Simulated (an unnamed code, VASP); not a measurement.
One calculation of La2O3, two programs

```xyz
5
Lattice="3.9308 0.0000 0.0000 -1.9654 3.4042 0.0000 0.0000 0.0000 6.1120" Properties=species:S:1:pos:R:3 pbc="T T T"
La    0.0000    2.2694    1.5050
La    1.9654    1.1347    4.6070
O     0.0000    0.0000    0.0000
O     0.0000    2.2694    3.9477
O     1.9654    1.1347    2.1643
```

Alike in both runs: task relaxation of cell and atoms; functional r2SCAN; k mesh 8 × 8 × 5; occupations fermi-dirac, width 0.05 eV; no spin polarisation.

|  | VASP | unnamed code |
| --- | --- | --- |
| version | VASP 6.6.1 | unnamed code |
| potentials or method | VASP PAW PBE potentials, release 64 (La, O) | unnamed-code PAW |
| plane-wave cutoff (eV) | 600 | 500 |
| valence electrons in the cell | 40 | 40 |

VASP gave:

| Property | Result |
| --- | --- |
| gap on the k mesh at the Fermi level, each at its own relaxed structure (eV) | 4.32 |
| relaxed volume (Å³/atom) | 16.36 |
| relaxed length of the cell vector where the two differ most in proportion (Å) | 3.930 |

Question: What did the unnamed code give for the same quantities?

Answer: gap on the k mesh at the Fermi level, each at its own relaxed structure (eV): 4.30; relaxed volume (Å³/atom): 16.43; relaxed length of the cell vector where the two differ most in proportion (Å): 3.936.

VASP's potentials were made for PBE, not for r2SCAN.

Neither program's run includes spin-orbit coupling. Noted on the unnamed code's run: the magnetic or orbital state may not be the lowest; odd divisions of the mesh miss points on the zone boundary, where band edges often lie, so the gap on the mesh can be too wide; the plane-wave basis is chosen anew once the cell has moved, so the energies of steps on either side of that aren't comparable.

Cost of the runs:

|  | VASP | unnamed code |
| --- | --- | --- |
| wall time | not given | 48 s |
| run on | 1 core | 2 threads |
| processor | Intel Xeon 6975P-C (Granite Rapids) | Arm Neoverse V1 |
| launch command | `mpirun -np 1 vasp_std > vasp.out` | `dft run input.yaml --threads 2 --pin off --max-ram 5632MiB --backend cpu --events-out ev --progress --plain --runs-dir out` |

Each run was timed once on a host shared with other jobs, which can slow it. The unnamed code's time covers its whole relaxation, of 6 steps. The unnamed code was a development build.
